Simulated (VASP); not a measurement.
Wanted: the native input for a VASP 6.6.1 run.

* Task: G0W0 quasiparticle levels
* Functional: PBE
* Potentials or basis: VASP PAW PBE potentials, release 64 (As_GW, Sb_d_GW, B_GW)
* Cutoff: 500 eV
* k mesh: 4 × 4 × 4
* Occupations: gaussian, width 0.01 eV
* Spin: no spin polarisation
* Dipole correction: no
* GW scheme: G0W0
* GW iterations: 1
* Cutoff of the response function: 150
* Frequency points: 96
* Empty bands: 265
* Further INCAR settings: ALGO = EVGW0; EDIFF = 1e-08; NBANDS = 278

B2SbAs:

```xyz
4
Lattice="1.7774 1.0262 5.8121 -1.7774 1.0262 5.8121 0.0000 -2.0524 5.8121" Properties=species:S:1:pos:R:3 pbc="T T T"
As    0.0000    0.0000    0.0231
Sb    0.0000    0.0000    8.7052
B     0.0000    0.0000   10.9847
B     0.0000    0.0000    2.0822
```

These files were run (other wordings do the same):

POSCAR

```
B2SbAs
1.0
    1.7774494873      1.0262109400      5.8120721282
   -1.7774494873      1.0262109400      5.8120721282
    0.0000000000     -2.0524218799      5.8120721282
As Sb B
1 1 2
Direct
    0.0013274929      0.0013274929      0.0013274929
    0.4992616358      0.4992616358      0.4992616358
    0.6299940887      0.6299940887      0.6299940887
    0.1194167825      0.1194167825      0.1194167825
```

INCAR.step1

```
SYSTEM = B2SbAs
PREC     = Accurate       ! precision mode
ENCUT    = 500            ! plane-wave cutoff, eV
EDIFF    = 1E-8           ! SCF threshold, eV
ISMEAR   = 0              ! smearing method
SIGMA    = 0.01           ! smearing width, eV
LREAL    = .False.        ! projectors in reciprocal space
LASPH    = .True.         ! aspherical terms in the spheres
NELM     = 80             ! most SCF steps
ALGO     = Normal         ! electronic algorithm
LWAVE    = .True.         ! write WAVECAR
LCHARG   = .False.        ! write CHGCAR
GGA      = PE             ! functional
```

INCAR.step2

```
SYSTEM = B2SbAs
PREC     = Accurate       ! precision mode
ENCUT    = 500            ! plane-wave cutoff, eV
EDIFF    = 1E-8           ! SCF threshold, eV
ISMEAR   = 0              ! smearing method
SIGMA    = 0.01           ! smearing width, eV
LREAL    = .False.        ! projectors in reciprocal space
LASPH    = .True.         ! aspherical terms in the spheres
NELM     = 1              ! most SCF steps
ALGO     = Exact          ! electronic algorithm
LWAVE    = .True.         ! write WAVECAR
LCHARG   = .False.        ! write CHGCAR
GGA      = PE             ! functional
NBANDS   = 278            ! bands
LOPTICS  = .True.         ! frequency-dependent dielectric function
ISTART   = 1
```

INCAR.step3

```
SYSTEM = B2SbAs
PREC     = Accurate       ! precision mode
ENCUT    = 500            ! plane-wave cutoff, eV
EDIFF    = 1E-8           ! SCF threshold, eV
ISMEAR   = 0              ! smearing method
SIGMA    = 0.01           ! smearing width, eV
LREAL    = .False.        ! projectors in reciprocal space
LASPH    = .True.         ! aspherical terms in the spheres
ALGO     = EVGW0          ! electronic algorithm
LWAVE    = .False.        ! write WAVECAR
LCHARG   = .False.        ! write CHGCAR
GGA      = PE             ! functional
NELMGW   = 1            
NBANDS   = 278            ! bands
ENCUTGW  = 150.0          ! cutoff of the response function
NOMEGA   = 96             ! frequency points
PRECFOCK = Fast         
ISTART   = 1            
NBANDSGW = 21           
OMEGAMAX = 20
```

KPOINTS

```
Automatic mesh
0
Gamma
  4 4 4
  0 0 0
```

Potentials or basis: VASP PAW PBE potentials, release 64 (As_GW, Sb_d_GW, B_GW).

Launch:

```bash
$ cat potpaw_PBE.64/As_GW/POTCAR potpaw_PBE.64/Sb_d_GW/POTCAR potpaw_PBE.64/B_GW/POTCAR > POTCAR
$ cp INCAR.step1 INCAR
$ mpirun -np 1 vasp_std > vasp.out
$ cp INCAR.step2 INCAR
$ mpirun -np 1 vasp_std > vasp.out
$ cp INCAR.step3 INCAR
$ mpirun -np 1 vasp_std > vasp.out
```

Results of the run:

```json
{
 "Quasiparticle gap": "1.23 eV",
 "Least direct quasiparticle gap": "2.10 eV",
 "Band gap of the starting levels on the mesh": "0.81 eV",
 "Least direct gap of the starting levels on the mesh": "1.39 eV"
}
```

Caveat: the k points lie up to 0.52 Å⁻¹ apart; bands, screening cutoff and mesh are small and nothing is extrapolated, so the quasiparticle values aren't converged; spin-orbit coupling is left out, which moves the levels of the heavy elements.

It took 23 min on 1 thread of Intel(R) Xeon(R) 6975P-C (Granite Rapids), on a shared host, peak memory 1.1 GiB.
